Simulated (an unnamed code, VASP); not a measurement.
This is a calculation of Cs for VASP 6.6.1.

File INCAR:

```
ALGO     = Normal         # electronic algorithm
EDIFF    = 1E-7           # SCF threshold, eV
EDIFFG   = -0.01          # ionic threshold
ENCUT    = 600            # plane-wave cutoff, eV
GGA      = RE             # functional
IBRION   = 2              # ionic algorithm
ISIF     = 3              # what is computed and relaxed
ISMEAR   = -1             # smearing method
LASPH    = True           # aspherical terms in the spheres
LCHARG   = False          # write CHGCAR
LREAL    = False          # projectors in reciprocal space
LWAVE    = False          # write WAVECAR
NELM     = 60             # most SCF steps
NSW      = 60             # ionic steps
PREC     = Accurate       # precision mode
SIGMA    = 0.05           # smearing width, eV
```

Contents of KPOINTS:

```
k-points
0
Gamma
  7 7 7
```

The input POSCAR:

```
Cs
1.0
   -2.7500754600      2.7500754600      4.0972389800
    2.7500754600     -2.7500754600      4.0972389800
    2.7500754600      2.7500754600     -4.0972389800
Cs
1
Direct
    0.0000000000      0.0000000000      0.0000000000
```

Potentials or basis: VASP PAW PBE potentials, release 64 (Cs_sv).

Run with:

```console
$ cat potpaw_PBE.64/Cs_sv/POTCAR > POTCAR
$ mpirun -np 1 vasp_std > vasp.out
```

**Question.** Translate it to the unnamed code. Potentials there: unnamed-code PAW.

**Answer.** As run (the cutoff follows the program's own potentials):

input.yaml

```yaml
crystal:
  lattice:
    - [-2.75007546, 2.75007546, 4.09723898]
    - [2.75007546, -2.75007546, 4.09723898]
    - [2.75007546, 2.75007546, -4.09723898]
  atoms:
    - { symbol: Cs, position: [0.0, 0.0, 0.0] }
hamiltonian:
  xc: revpbe
  pseudopotentials: { kind: paw }
kpoints:
  mp_grid: { grid: [7, 7, 7] }
scf:
  occupations: { method: fermi_dirac, width: 0.05 }
output:
  forces: true
  stress: true
  eigenvalues: true
relax:
  f_tol: 0.01
  max_steps: 40
  cell: { stress_tol: 0.05 }
```

Potentials or basis: unnamed-code PAW.

Run with:

```sh
$ dft run input.yaml --threads 2 --pin off --max-ram 5632MiB --backend cpu --events-out ev --progress --plain --runs-dir out
```

Both were run:

|  | VASP | unnamed code | unnamed code less VASP |
| --- | --- | --- | --- |
| gap on the k mesh at the Fermi level, each at its own relaxed structure (eV) | none | none | - |
| relaxed volume (Å³/atom) | 128.52 | 129.20 | +0.681 |
| relaxed length of the cell vector where the two differ most in proportion (Å) | 5.666 | 5.704 | +0.0381 |

VASP's potentials were made for PBE, not for revPBE. A gap of «none» marks a metal or a gap that the smearing closes.

Spin-orbit coupling is off throughout. Noted on the unnamed code's run: the plane-wave basis is chosen anew once the cell has moved, so the energies of steps on either side of that aren't comparable.

Run times:

|  | VASP | unnamed code |
| --- | --- | --- |
| wall time | not given | 7 s |
| run on | 1 core | 2 threads |
| processor | Intel Xeon Platinum 8259CL (Skylake/Cascade Lake) | Arm Neoverse V1 |
| launch command | `mpirun -np 1 vasp_std > vasp.out` | `dft run input.yaml --threads 2 --pin off --max-ram 5632MiB --backend cpu --events-out ev --progress --plain --runs-dir out` |

Each time is that of a single run on a host shared with other jobs, which can slow it. The unnamed code's time covers its whole relaxation, of 4 steps. The unnamed code was a development build. These times show the scale of the cost.
